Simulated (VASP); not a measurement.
# Au (Fd-3m) in VASP: notebook

Au is run at these levels: PBEsol+D4, LDA, PBEsol; tasks: electric field gradients.

Program: VASP 6.6.1. These are calculated values, not measurements. Logs are shortened: lines on timing, memory, paths and dates and some standing lists are left out, and cuts for length are marked.

### 1 The cell of the first run

It takes space group Fd-3m (No. 227, cubic). The conventional cell has a = 6.077 Å, b = 6.077 Å, c = 6.077 Å, α = 90.00°, β = 90.00°, γ = 90.00°. Within 3.5 Å of Au (site symmetry -43m) lie 4 Au at 2.63 Å.

This isn't the form of Au at room conditions, which is fcc.

### 2 Electric field gradients, PBEsol+D4

INCAR

```
PREC = Accurate ; ENCUT = 400
EDIFF = 1E-8 ; ISMEAR = -1
SIGMA = 0.05 ; LREAL = F
LASPH = T ; NELM = 120
ALGO = Normal ; ISIF = 2
LWAVE = F ; LCHARG = F
GGA = PS ; IVDW = 13
LEFG = T ; NBANDS = 18
GGA_COMPAT = F
```

KPOINTS

```
Automatic mesh
0
Gamma
  10 10 10
```

POSCAR

```
Au
1.0
    0.0000000000      3.0386725701      3.0386725701
    3.0386725701      0.0000000000      3.0386725701
    3.0386725701      3.0386725701      0.0000000000
Au
2
Direct
    0.0000000000      0.0000000000      0.0000000000
    0.2500000000      0.2500000000      0.2500000000
```

Potentials or basis: VASP PAW PBE potentials, release 64 (Au).

Run with:

```
$ cat potpaw_PBE.64/Au/POTCAR > POTCAR
$ mpirun -np 1 vasp_std > vasp.out
```

OUTCAR:

```text
PREC = Accurate
   ENCUT = 400
   EDIFF = 1E-8
   ISMEAR = -1
   LREAL = F
   LASPH = T
   NELM = 120
   ISIF = 2
   GGA = PS
   IVDW = 13

 ion  position               nearest neighbor table
   1  0.000  0.000  0.000-   2 2.63   2 2.63   2 2.63   2 2.63
   2  0.250  0.250  0.250-   1 2.63   1 2.63   1 2.63   1 2.63

  LATTYP: Found a face centered cubic cell.
 ALAT       =     6.0773451402

  Lattice vectors:

 A1 = (   0.0000000000,   3.0386725701,   3.0386725701)
 A2 = (   3.0386725701,   0.0000000000,   3.0386725701)
 A3 = (   3.0386725701,   3.0386725701,   0.0000000000)

Analysis of symmetry for initial positions (statically):
=====================================================================
 Subroutine PRICEL returns:
 Original cell was already a primitive cell.

 Routine SETGRP: Setting up the symmetry group for a
 face centered cubic supercell.

 Subroutine GETGRP returns: Found 48 space group operations
 (whereof 24 operations were pure point group operations)
 out of a pool of 48 trial point group operations.

The static configuration has the point symmetry T_d .
 The point group associated with its full space group is O_h .

Analysis of symmetry for dynamics (positions and initial velocities):
=====================================================================
 Subroutine PRICEL returns:
 Original cell was already a primitive cell.

 Routine SETGRP: Setting up the symmetry group for a
 face centered cubic supercell.

 Subroutine GETGRP returns: Found 48 space group operations
 (whereof 24 operations were pure point group operations)
 out of a pool of 48 trial point group operations.

The dynamic configuration has the point symmetry T_d .
 The point group associated with its full space group is O_h .

 Subroutine INISYM returns: Found 48 space group operations
 (whereof 24 operations are pure point group operations),
 and found     1 'primitive' translations

----------------------------------------------------------------------------------------

                                     Primitive cell

  volume of cell :      56.1154

  direct lattice vectors                    reciprocal lattice vectors
     0.000000000  3.038672570  3.038672570    -0.164545534  0.164545534  0.164545534
     3.038672570  0.000000000  3.038672570     0.164545534 -0.164545534  0.164545534
     3.038672570  3.038672570  0.000000000     0.164545534  0.164545534 -0.164545534

  length of vectors
     4.297331960  4.297331960  4.297331960     0.285001225  0.285001225  0.285001225

  position of ions in fractional coordinates (direct lattice)
     0.000000000  0.000000000  0.000000000
     0.250000000  0.250000000  0.250000000

  ion indices of the primitive-cell ions
   primitive index   ion index
                 1           1
                 2           2

----------------------------------------------------------------------------------------

 KPOINTS: Automatic mesh

Automatic generation of k-mesh.
 Grid dimensions read from file:
 generate k-points for:   10   10   10

 Generating k-lattice:

  Cartesian coordinates                     Fractional coordinates (reciprocal lattice)
    -0.016454553  0.016454553  0.016454553     0.100000000  0.000000000  0.000000000
     0.016454553 -0.016454553  0.016454553     0.000000000  0.100000000  0.000000000
     0.016454553  0.016454553 -0.016454553     0.000000000  0.000000000  0.100000000

  Length of vectors
     0.028500122  0.028500122  0.028500122

  Shift w.r.t. Gamma in fractional coordinates (k-lattice)
     0.000000000  0.000000000  0.000000000

 Subroutine IBZKPT returns following result:
 ===========================================

 Found     47 irreducible k-points:

 Following reciprocal coordinates:
            Coordinates               Weight
  0.000000  0.000000  0.000000      1.000000
  0.100000  0.000000  0.000000      8.000000
  0.200000  0.000000  0.000000      8.000000
  0.300000  0.000000  0.000000      8.000000
  0.400000  0.000000  0.000000      8.000000
  0.500000  0.000000  0.000000      4.000000
[... 16 lines left out ...]
  0.300000  0.300000  0.000000      6.000000
  0.400000  0.300000  0.000000     24.000000
 [... further k-points ...]
   k-points           NKPTS =     47   k-points in BZ     NKDIM =     47   number of bands    NBANDS=     18
   number of dos      NEDOS =    301   number of ions     NIONS =      2
   total plane-waves  NPLWV =  21952
   dimension x,y,z NGX =    28 NGY =   28 NGZ =   28
   dimension x,y,z NGXF=    56 NGYF=   56 NGZF=   56
   ions per type =               2
   NGX,Y,Z   is equivalent  to a cutoff of  10.83, 10.83, 10.83 a.u.
   NGXF,Y,Z  is equivalent  to a cutoff of  21.66, 21.66, 21.66 a.u.
 SYSTEM =  unknown system
   PREC   = accura    normal or accurate (medium, high low for compatibility)
   ISTART =      0    job   : 0-new  1-cont  2-samecut
   ICHARG =      2    charge: 1-file 2-atom 10-const
   ISPIN  =      1    spin polarized calculation?
   LNONCOLLINEAR =      F non collinear calculations
   LSORBIT =      F    spin-orbit coupling
   LASPH  =      T    aspherical Exc in radial PAW
   ENCUT  =  400.0 eV  29.40 Ry    5.42 a.u.   7.01  7.01  7.01*2*pi/ulx,y,z
   NELM   =    120;   NELMIN=  2; NELMDL= -5     # of ELM steps
   EDIFF  = 0.1E-07   stopping-criterion for ELM
   LREAL  =      F    real-space projection
   EDIFFG = 0.1E-06   stopping-criterion for IOM
   NSW    =      0    number of steps for IOM
   IBRION =     -1    ionic relax: 0-MD 1-quasi-New 2-CG
   NFREE  =      0    steps in history (QN), initial steepest desc. (CG)
   ISIF   =      2    stress and relaxation
   ISYM   =      2    0-nonsym 1-usesym 2-fastsym
   POTIM  = 0.5000    time-step for ionic-motion
   TEBEG  =    0.0;   TEEND  =   0.0 temperature during run
   PSTRESS=    0.0 pullay stress
   NELECT =      22.0000    total number of electrons
   NUPDOWN=      -1.0000    fix difference up-down
   EMIN   =  10.00;   EMAX   =-10.00  energy-range for DOS
   EFERMI =   0.00;   METHOD = LEGACY
   ISMEAR =    -1;   SIGMA  =   0.05  broadening in eV -4-tet -1-fermi 0-gaus
   EFERMI_NEDOS =   21; number of points for ismear=-14 and -15
   IALGO  =     38    algorithm
   IMIX   =      4    mixing-type and parameters
     AMIX     =   0.40;   BMIX     =  1.00
     AMIX_MAG =   1.60;   BMIX_MAG =  1.00
  volume/ion in A,a.u.               =      28.06       189.34
  Fermi-wavevector in a.u.,A,eV,Ry     =   1.198179  2.264231 19.532982  1.435634
  Thomas-Fermi vector in A             =   2.334075
   LORBIT       =      0    0 simple, 1 ext, 2 COOP (PROOUT), +10 PAW based schemes
   GGA     = PS    functional components
   LHFCALC =     F    Hartree Fock is set to
   AEXX    =    0.0000 exact exchange contribution
   IVDW    =    13    specifies the selected vdW correction
   LEPSILON=     F    determine dielectric tensor
   LRPA    =     F    only Hartree local field effects (RPA)
 non-spin polarized calculation
  energy-cutoff  :      400.00
  volume of cell :       56.12
 maximum number of plane-waves:      1034
   NGX = 13   NGY = 13   NGZ = 13

 number of electron      22.0000011 magnetization

 Free energy of the ion-electron system (eV)
  ---------------------------------------------------
  ext. energy  EPLUGINS =         0.00000000
  ---------------------------------------------------
  free energy    TOTEN  =        -5.97041797 eV

  energy without entropy =       -5.96635115  energy(sigma->0) =       -5.96838456

 E-fermi :   2.9335     XC(G=0):  -9.7323

 val. band max:        2.9006727764   @ k =   0.5000   0.1000   0.0000
 cond. band min:       3.1388722401   @ k =  -0.4000   0.4000   0.0000
 fundamental gap:      0.2381994637
 Fermi energy:         2.9335288739

 k-point     1 :       0.0000    0.0000    0.0000
  band No.  band energies     occupation
      1      -3.2242      2.00000
      2      -1.2303      2.00000
      3      -1.2303      2.00000
      4      -1.2303      2.00000
      5      -1.2248      2.00000
      6      -1.2248      2.00000
[... 10 lines left out ...]
     17      13.7063      0.00000
     18      13.7063      0.00000
[... 463 lines left out ...]
 k-point    24 :       0.4000    0.3000    0.0000
  band No.  band energies     occupation
      1      -1.7300      2.00000
      2      -1.6306      2.00000
      3      -1.3501      2.00000
      4      -1.3160      2.00000
      5      -0.4968      2.00000
      6      -0.4964      2.00000
[... 10 lines left out ...]
     17      17.5638      0.00000
     18      18.2892      0.00000

 [... further k-points ...]

------------------------ aborting loop because EDIFF is reached ----------------------------------------

  DFT-D4 for vdW energy calculation

  Edisp (eV):   -0.49818

  FORCE on cell =-STRESS in cart. coord.  units (eV):
  Direction    XX          YY          ZZ          XY          YZ          ZX
  --------------------------------------------------------------------------------------
  -------------------------------------------------------------------------------------
  Total      -1.07406    -1.07406    -1.07406     0.00000     0.00000     0.00000
  in kB     -30.66602   -30.66602   -30.66602     0.00000     0.00000     0.00000
  external pressure =      -30.67 kB  Pullay stress =        0.00 kB

 VOLUME and BASIS-vectors are now :
 -----------------------------------------------------------------------------
  energy-cutoff  :      400.00
  volume of cell :       56.12
      direct lattice vectors                 reciprocal lattice vectors
     0.000000000  3.038672570  3.038672570    -0.164545534  0.164545534  0.164545534
     3.038672570  0.000000000  3.038672570     0.164545534 -0.164545534  0.164545534
     3.038672570  3.038672570  0.000000000     0.164545534  0.164545534 -0.164545534

 POSITION                                       TOTAL-FORCE (eV/Angst)
 -----------------------------------------------------------------------------------
      0.00000      0.00000      0.00000        -0.000000     -0.000000     -0.000000
      1.51934      1.51934      1.51934         0.000000      0.000000      0.000000
 -----------------------------------------------------------------------------------
    total drift:                                0.000000      0.000000      0.000000

  FREE ENERGIE OF THE ION-ELECTRON SYSTEM (eV)
  ---------------------------------------------------
  free  energy   TOTEN  =        -6.4686001883 eV

  energy  without entropy=       -6.4645333662  energy(sigma->0) =       -6.46656678

 Electric field gradients (V/A^2)
---------------------------------------------------------------------
 ion       V_xx      V_yy      V_zz      V_xy      V_xz      V_yz
---------------------------------------------------------------------
   1       0.000     0.000    -0.000    -0.001    -0.001    -0.001
   2       0.000     0.000    -0.000    -0.001    -0.001    -0.001
---------------------------------------------------------------------

 Electric field gradients after diagonalization (V/A^2)
 (convention: |V_zz| > |V_xx| > |V_yy|)
----------------------------------------------------------------------
 ion       V_xx      V_yy      V_zz     asymmetry (V_yy - V_xx)/ V_zz
----------------------------------------------------------------------
   1       0.001     0.001    -0.002       0.000
   2       0.001     0.001    -0.002       0.000
----------------------------------------------------------------------

           NMR quadrupolar parameters

 Cq : quadrupolar parameter    Cq=e*Q*V_zz/h
 eta: asymmetry parameters     (V_yy - V_xx)/ V_zz
 Q  : nuclear electric quadrupole moment in mb (millibarn)
----------------------------------------------------------------------
 ion       Cq(MHz)       eta       Q (mb)
----------------------------------------------------------------------
   1      -0.000       0.000       1.000
   2      -0.000       0.000       1.000
----------------------------------------------------------------------
```

It took 47 s on 1 thread of Intel Xeon 8259CL, shared host; peak memory 0.17 GiB.

What came out:

| Item | Value |
| --- | --- |
| Free energy | -6.4686 eV |
| Pressure | -3.1 GPa |
| Band gap on the k mesh | zero (bands 11 and 12 overlap by 0.63 eV) |
| Largest electric field gradient by atom | zero within the noise of the run |
| Dispersion energy per atom | -0.249 eV |

Levels at points of the mesh, in eV from the Fermi level:
| k point | band 7 | band 8 | band 9 | band 10 | band 11 | band 12 | band 13 | band 14 | band 15 | band 16 |
| --- | --- | --- | --- | --- | --- | --- | --- | --- | --- | --- |
| (0.00, 0.00, 0.00) | -2.27 | -2.27 | -2.27 | -1.21 | -1.21 | 8.77 | 9.73 | 9.73 | 9.73 | 9.83 |
| (0.50, 0.00, 0.00) | -2.01 | -2.01 | -1.36 | -1.36 | -0.92 | -0.32 | 6.85 | 6.85 | 8.94 | 9.75 |
| (0.50, 0.50, 0.00) | -2.75 | -2.75 | -1.19 | -1.19 | 0.31 | 0.31 | 3.73 | 3.73 | 8.06 | 8.06 |

Caveat: the cell stands under tension; the PAW data sets were made with another functional, which shifts forces and pressure a little; spin-orbit coupling is left out, which moves the levels of the heavy elements.

(Continued in part 2 of 2.)
